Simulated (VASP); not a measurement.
# Ir (P6_3/mmc) in VASP: further runs

Ir is run at these levels: PBEsol; tasks: vibrations by perturbation theory, elastic constants.

Program: VASP 6.6.1. These are calculated values, not measurements. Logs are shortened: lines on timing, memory, paths and dates and some standing lists are left out, and cuts for length are marked.

### 1 The cell of the first run

The structure is hexagonal, space group P6_3/mmc (No. 194). Conventional cell: a = 2.751 Å, b = 2.751 Å, c = 4.462 Å, α = 90.00°, β = 90.00°, γ = 120.00°. Ir (site symmetry -6m2) has 12 Ir at 2.74 to 2.75 Å within 3.6 Å.

This isn't the form of Ir at room conditions, which is fcc.

### 2 Vibrations by perturbation theory, PBEsol

File INCAR:

```
SYSTEM = Ir
  PREC = Accurate
  ENCUT = 500
  EDIFF = 1E-8
  ISMEAR = -1
  SIGMA = 0.05
  LREAL = .False.
  LASPH = .True.
  NELM = 120
  ALGO = Normal
  ISIF = 2
  LWAVE = .False.
  LCHARG = .False.
  GGA = PS
  NBANDS = 16
  IBRION = 8
  NSW = 1
  GGA_COMPAT = .False.
```

File KPOINTS:

```
regular mesh
0
Gamma
  10 10 6
  0 0 0
```

File POSCAR:

```
Ir
1.0
    2.7513778946      0.0000000000      0.0000000000
   -1.3756889473      2.3827631521      0.0000000000
    0.0000000000      0.0000000000      4.4622900000
Ir
2
Direct
    0.3333333333      0.6666666667      0.2500000000
    0.6666666667      0.3333333333      0.7500000000
```

Potentials or basis: VASP PAW PBE potentials, release 64 (Ir).

The run is started by

```sh
> cat potpaw_PBE.64/Ir/POTCAR > POTCAR
> mpirun -np 1 vasp_std > vasp.out
```

OUTCAR:

```text
SYSTEM = Ir
   PREC = Accurate
   ENCUT = 500
   EDIFF = 1E-8
   ISMEAR = -1
   LREAL = .False.
   LASPH = .True.
   NELM = 120
   ISIF = 2
   GGA = PS
   IBRION = 8
   NSW = 1

 ion  position               nearest neighbor table
   1  0.333  0.667  0.250-   2 2.74   2 2.74   2 2.74   2 2.74   2 2.74   2 2.74
   2  0.667  0.333  0.750-   1 2.74   1 2.74   1 2.74   1 2.74   1 2.74   1 2.74

  LATTYP: Found a hexagonal cell.
 ALAT       =     2.7513778946
 C/A-ratio  =     1.6218382828

  Lattice vectors:

 A1 = (   2.7513778946,   0.0000000000,   0.0000000000)
 A2 = (  -1.3756889473,   2.3827631521,   0.0000000000)
 A3 = (   0.0000000000,   0.0000000000,   4.4622900000)

Analysis of symmetry for initial positions (statically):
=====================================================================
 Subroutine PRICEL returns:
 Original cell was already a primitive cell.

 Routine SETGRP: Setting up the symmetry group for a
 hexagonal supercell.

 Subroutine GETGRP returns: Found 24 space group operations
 (whereof 12 operations were pure point group operations)
 out of a pool of 24 trial point group operations.

The static configuration has the point symmetry D_3d.
 The point group associated with its full space group is D_6h.

Analysis of symmetry for dynamics (positions and initial velocities):
=====================================================================
 Subroutine PRICEL returns:
 Original cell was already a primitive cell.

 Routine SETGRP: Setting up the symmetry group for a
 hexagonal supercell.

 Subroutine GETGRP returns: Found 24 space group operations
 (whereof 12 operations were pure point group operations)
 out of a pool of 24 trial point group operations.

The dynamic configuration has the point symmetry D_3d.
 The point group associated with its full space group is D_6h.

 Subroutine INISYM returns: Found 24 space group operations
 (whereof 12 operations are pure point group operations),
 and found     1 'primitive' translations

----------------------------------------------------------------------------------------

                                     Primitive cell

  volume of cell :      29.2542

  direct lattice vectors                    reciprocal lattice vectors
     2.751377895  0.000000000  0.000000000     0.363454254  0.209840411  0.000000000
    -1.375688947  2.382763152  0.000000000     0.000000000  0.419680823  0.000000000
     0.000000000  0.000000000  4.462290000     0.000000000  0.000000000  0.224100182

  length of vectors
     2.751377895  2.751377895  4.462290000     0.419680823  0.419680823  0.224100182

  position of ions in fractional coordinates (direct lattice)
     0.333333333  0.666666667  0.250000000
     0.666666667  0.333333333  0.750000000

  ion indices of the primitive-cell ions
   primitive index   ion index
                 1           1
                 2           2

----------------------------------------------------------------------------------------

 KPOINTS: regular mesh

Automatic generation of k-mesh.
 Grid dimensions read from file:
 generate k-points for:   10   10    6

 Generating k-lattice:

  Cartesian coordinates                     Fractional coordinates (reciprocal lattice)
     0.036345425  0.020984041  0.000000000     0.100000000  0.000000000  0.000000000
     0.000000000  0.041968082  0.000000000     0.000000000  0.100000000  0.000000000
     0.000000000  0.000000000  0.037350030     0.000000000  0.000000000  0.166666667

  Length of vectors
     0.041968082  0.041968082  0.037350030

  Shift w.r.t. Gamma in fractional coordinates (k-lattice)
     0.000000000  0.000000000  0.000000000

 Subroutine IBZKPT returns following result:
 ===========================================

 Found     56 irreducible k-points:

 Following reciprocal coordinates:
            Coordinates               Weight
  0.000000  0.000000  0.000000      1.000000
  0.100000 -0.000000  0.000000      6.000000
  0.200000 -0.000000  0.000000      6.000000
  0.300000 -0.000000  0.000000      6.000000
  0.400000 -0.000000  0.000000      6.000000
  0.500000 -0.000000  0.000000      3.000000
[... 16 lines left out ...]
  0.300000  0.100000  0.166667     24.000000
  0.400000  0.100000  0.166667     24.000000
 [... further k-points ...]
   k-points           NKPTS =     56   k-points in BZ     NKDIM =     56   number of bands    NBANDS=     16
   number of dos      NEDOS =    301   number of ions     NIONS =      2
   total plane-waves  NPLWV =  14400
   dimension x,y,z NGX =    20 NGY =   20 NGZ =   36
   dimension x,y,z NGXF=    40 NGYF=   40 NGZF=   72
   ions per type =               2
   NGX,Y,Z   is equivalent  to a cutoff of  12.08, 12.08, 13.41 a.u.
   NGXF,Y,Z  is equivalent  to a cutoff of  24.17, 24.17, 26.82 a.u.
 SYSTEM =  Ir
   PREC   = accura    normal or accurate (medium, high low for compatibility)
   ISTART =      0    job   : 0-new  1-cont  2-samecut
   ICHARG =      2    charge: 1-file 2-atom 10-const
   ISPIN  =      1    spin polarized calculation?
   LNONCOLLINEAR =      F non collinear calculations
   LSORBIT =      F    spin-orbit coupling
   LASPH  =      T    aspherical Exc in radial PAW
   ENCUT  =  500.0 eV  36.75 Ry    6.06 a.u.   5.02  5.02  8.14*2*pi/ulx,y,z
   NELM   =    120;   NELMIN=  2; NELMDL= -5     # of ELM steps
   EDIFF  = 0.1E-07   stopping-criterion for ELM
   LREAL  =      F    real-space projection
   EDIFFG = 0.1E-06   stopping-criterion for IOM
   NSW    =      1    number of steps for IOM
   IBRION =      8    ionic relax: 0-MD 1-quasi-New 2-CG
   NFREE  =      0    steps in history (QN), initial steepest desc. (CG)
   ISIF   =      2    stress and relaxation
   ISYM   =      2    0-nonsym 1-usesym 2-fastsym
   POTIM  = 0.5000    time-step for ionic-motion
   TEBEG  =    0.0;   TEEND  =   0.0 temperature during run
   PSTRESS=    0.0 pullay stress
   NELECT =      18.0000    total number of electrons
   NUPDOWN=      -1.0000    fix difference up-down
   EMIN   =  10.00;   EMAX   =-10.00  energy-range for DOS
   EFERMI =   0.00;   METHOD = LEGACY
   ISMEAR =    -1;   SIGMA  =   0.05  broadening in eV -4-tet -1-fermi 0-gaus
   EFERMI_NEDOS =   21; number of points for ismear=-14 and -15
   IALGO  =     38    algorithm
   IMIX   =      4    mixing-type and parameters
     AMIX     =   0.40;   BMIX     =  1.00
     AMIX_MAG =   1.60;   BMIX_MAG =  1.00
  volume/ion in A,a.u.               =      14.63        98.71
  Fermi-wavevector in a.u.,A,eV,Ry     =   1.392417  2.631287 26.379323  1.938826
  Thomas-Fermi vector in A             =   2.516162
   LORBIT       =      0    0 simple, 1 ext, 2 COOP (PROOUT), +10 PAW based schemes
   GGA     = PS    functional components
   LHFCALC =     F    Hartree Fock is set to
   AEXX    =    0.0000 exact exchange contribution
   IVDW    =     0    specifies the selected vdW correction
   LEPSILON=     F    determine dielectric tensor
   LRPA    =     F    only Hartree local field effects (RPA)
 non-spin polarized calculation
  energy-cutoff  :      500.00
  volume of cell :       29.25
 maximum number of plane-waves:       764
 NGX is ok and might be reduce to    20
   NGX =  9   NGY =  9   NGZ = 17

--------------------------------------- Ionic step        1  -------------------------------------------

 number of electron      18.0000000 magnetization

 Free energy of the ion-electron system (eV)
  ---------------------------------------------------
  ext. energy  EPLUGINS =         0.00000000
  ---------------------------------------------------
  free energy    TOTEN  =       -19.45521431 eV

  energy without entropy =      -19.42863650  energy(sigma->0) =      -19.44192541

 E-fermi :   9.8348     XC(G=0): -13.9050

 val. band max:        9.8173627855   @ k =   0.3000   0.3000   0.3333
 cond. band min:       9.8467888808   @ k =   0.4000  -0.0000   0.1667
 fundamental gap:      0.0294260953
 Fermi energy:         9.8348019908

 k-point     1 :       0.0000    0.0000    0.0000
  band No.  band energies     occupation
      1      -1.1579      2.00000
      2       1.9033      2.00000
      3       6.0256      2.00000
      4       6.1119      2.00000
      5       6.1119      2.00000
      6       6.7391      2.00000
[... 433 lines left out ...]
      3       3.9370      2.00000
      4       4.8177      2.00000
      5       5.8353      2.00000
      6       7.0517      2.00000
[... 8 lines left out ...]
     15      20.7055      0.00000
     16      23.3419      0.00000

 [... further k-points ...]
[... 5 lines left out ...]
  --------------------------------------------------------------------------------------
  -------------------------------------------------------------------------------------
  Total       -2.3168488     -2.3168488     -1.7462277     -0.0000000      0.0000000      0.0000000
  in kB     -126.8876515   -126.8876515    -95.6362490     -0.0000000      0.0000000      0.0000000
  external PRESSURE =    -116.4705173 kB  Pullay stress =       0.0000000 kB

 VOLUME and BASIS-vectors are now :
 -----------------------------------------------------------------------------
  energy-cutoff  :      500.00
  volume of cell :       29.25
      direct lattice vectors                 reciprocal lattice vectors
     2.751377895  0.000000000  0.000000000     0.363454254  0.209840411  0.000000000
    -1.375688947  2.382763152  0.000000000     0.000000000  0.419680823  0.000000000
     0.000000000  0.000000000  4.462290000     0.000000000  0.000000000  0.224100182

 POSITION                                       TOTAL-FORCE (eV/Angst)
 -----------------------------------------------------------------------------------
     -0.00000      1.58851      1.11557        -0.000000     -0.000000      0.000000
      1.37569      0.79425      3.34672         0.000000      0.000000      0.000000
 -----------------------------------------------------------------------------------
    total drift:                                0.000000     -0.000000     -0.000000

  FREE ENERGIE OF THE ION-ELECTRON SYSTEM (eV)
  ---------------------------------------------------
  free  energy   TOTEN  =       -19.4552143101 eV

  energy  without entropy=      -19.4286365042  energy(sigma->0) =      -19.44192541

[... ionic steps 2 to 3 ...]

--------------------------------------- Ionic step        4  -------------------------------------------

------------------------ aborting loop because EDIFF is reached ----------------------------------------

[... ionic steps 5 to 5 ...]

--------------------------------------- Ionic step        6  -------------------------------------------

 Free energy of the ion-electron system (eV)
  ---------------------------------------------------
  ---------------------------------------------------
  free energy    TOTEN  =        -0.21350110 eV

  energy without entropy =       -0.21350110

------------------------ aborting loop because EDIFF is reached ----------------------------------------

 INTERNAL STRAIN TENSOR  FOR ION    1  DIRECTION 3   (eV/Angst):
 -----------------------------------------------------------------------------
    -0.10616  0.00000 -0.00000
     0.00000 -0.10616  0.00000
     0.00000 -0.00000  0.22242

 INTERNAL STRAIN TENSOR FOR ION    2 for displacements in x,y,z  (eV/Angst):
          X           Y           Z          XY          YZ          ZX
  --------------------------------------------------------------------------------
  x     0.00000     0.00000     0.00000     1.00134     0.00000     0.00000
  y     1.00134    -1.00134    -0.00000    -0.00000     0.00000     0.00000
  z     0.00000    -0.00000     0.00000     0.00000     0.00000    -0.00000

 SECOND DERIVATIVES (NOT SYMMETRIZED)
 ------------------------------------
               1X          1Y          1Z          2X          2Y          2Z
  1X    -4.564751    0.000000    0.000000    4.564751    0.000000    0.000000
  1Y     0.000000   -4.564751    0.000000    0.000000    4.564751    0.000000
  1Z     0.000000    0.000000   -9.944051   -0.000000    0.000000    9.944051
  2X     4.564751    0.000000    0.000000   -4.564751    0.000000    0.000000
  2Y     0.000000    4.564751    0.000000    0.000000   -4.564751    0.000000
  2Z    -0.000000    0.000000    9.944051    0.000000    0.000000   -9.944051

 Eigenvectors and eigenvalues of the dynamical matrix
 ----------------------------------------------------

   1 f  =    5.028612 THz    31.595699 2PiTHz  167.736432 cm-1    20.796658 meV
             X         Y         Z           dx          dy          dz
     -0.000000  1.588509  1.115573    -0.000000    0.000000    0.707107
      1.375689  0.794254  3.346718     0.000000    0.000000   -0.707107
[... 16 lines left out ...]
   5 f  =    0.000000 THz     0.000000 2PiTHz    0.000000 cm-1     0.000000 meV
             X         Y         Z           dx          dy          dz
     -0.000000  1.588509  1.115573     0.707107   -0.000000    0.000000
      1.375689  0.794254  3.346718     0.707107    0.000000    0.000000

   6 f/i=    0.000000 THz     0.000000 2PiTHz    0.000001 cm-1     0.000000 meV
             X         Y         Z           dx          dy          dz
     -0.000000  1.588509  1.115573    -0.000000    0.223607   -0.670820
      1.375689  0.794254  3.346718    -0.000000    0.223607   -0.670820

--------------------------------------------------------------------------------------------------------

 ELASTIC MODULI CONTR FROM IONIC RELAXATION (kBar)
 Direction    XX          YY          ZZ          XY          YZ          ZX
 --------------------------------------------------------------------------------
 XX         -12.0300     12.0300      0.0000      0.0000      0.0000     -0.0000
 YY          12.0300    -12.0300     -0.0000     -0.0000     -0.0000      0.0000
 ZZ           0.0000     -0.0000     -0.0000     -0.0000     -0.0000      0.0000
 XY           0.0000     -0.0000     -0.0000    -12.0300      0.0000     -0.0000
 YZ           0.0000     -0.0000     -0.0000      0.0000     -0.0000      0.0000
 ZX          -0.0000      0.0000      0.0000     -0.0000      0.0000     -0.0000
 --------------------------------------------------------------------------------
```

Wall time 3.4 min (1 thread of Intel Xeon Platinum 8259CL at 2.50GHz (Skylake/Cascade Lake), shared host); peak memory 0.29 GiB.

What came out:

```
Highest phonon frequency at Γ : 168 cm⁻¹
```

Phonon frequencies in cm⁻¹ (negative: imaginary):
```csv
q point,frequencies
"(0.000, 0.000, 0.000)",0 0 0 114 114 168
```

Caveat: the cell stands under pressure or tension, which shifts response properties; the PAW data sets were made with another functional, which shifts forces and pressure a little; spin-orbit coupling is left out, which moves the levels of the heavy elements.

### 3 Elastic constants, PBEsol

File INCAR:

```
PREC     = Accurate       # precision mode
ENCUT    = 500            # plane-wave cutoff, eV
EDIFF    = 1E-8           # SCF threshold, eV
ISMEAR   = -1             # smearing method
SIGMA    = 0.05           # smearing width, eV
LREAL    = F              # projectors in reciprocal space
LASPH    = T              # aspherical terms in the spheres
NELM     = 120            # most SCF steps
ALGO     = Normal         # electronic algorithm
ISIF     = 3              # what is computed and relaxed
LWAVE    = F              # write WAVECAR
LCHARG   = T              # write CHGCAR
GGA      = PS             # functional
NBANDS   = 16             # bands
IBRION   = 6              # ionic algorithm
NFREE    = 2            
POTIM    = 0.015          # step
NSW      = 1              # ionic steps
GGA_COMPAT= F
```

File KPOINTS:

```
Automatic mesh
0
Gamma
  10 10 6
```

POSCAR is that of step 2.

Potentials or basis: VASP PAW PBE potentials, release 64 (Ir).

The run is started by

```sh
> cat potpaw_PBE.64/Ir/POTCAR > POTCAR
> mpirun -np 1 vasp_std > vasp.out
```

It took 8.8 min on 1 thread of Intel Xeon Platinum 8259CL at 2.50GHz (Skylake/Cascade Lake), shared host; peak memory 0.26 GiB.

Results (log left out):

| Quantity | Value |
| --- | --- |
| Voigt bulk modulus | 324 GPa |
| Highest phonon frequency at Γ | 167 cm⁻¹ |

Phonon frequencies in cm⁻¹ (negative: imaginary):
```csv
q point,frequencies
"(0.000, 0.000, 0.000)",0 0 0 113 113 167
```

Elastic tensor in Voigt notation (GPa, in the Cartesian axes of the cell as first typed):
```
534 185 239   0   0   0
185 534 239   0   0   0
239 239 520   0   0   0
  0   0   0  80   0   0
  0   0   0   0  80   0
  0   0   0   0   0 174
```

Clamped-ion elastic tensor (GPa):
```
535 184 239   0   0   0
184 535 239   0   0   0
239 239 520   0   0   0
  0   0   0  80   0   0
  0   0   0   0  80   0
  0   0   0   0   0 176
```

Note on the elastic constants: the pressures along x, y and z are −12.7, −12.7 and −9.6 GPa, from OUTCAR's first "in kB" line. That line isn't among those quoted here. By the convention of its IBRION = 6 tables, VASP leaves the pressure out of the nine constants of the upper-left block (C11, C12, …, C33). The slopes of stress against strain, which give the moduli and decide stability, include it. So each of those nine had the mean of the pressures along its two axes added, and the others, such as C44, are unchanged. For a stress that isn't hydrostatic this is approximate, and the constants may still be off by about 3.1 GPa. That makes C11 534 GPa in place of 546, and the Voigt bulk modulus 324 GPa in place of 335.

Caveat: the cell is under stress, which shifts elastic constants; the PAW data sets were made with another functional, which shifts forces and pressure a little; spin-orbit coupling is left out, which moves the levels of the heavy elements.
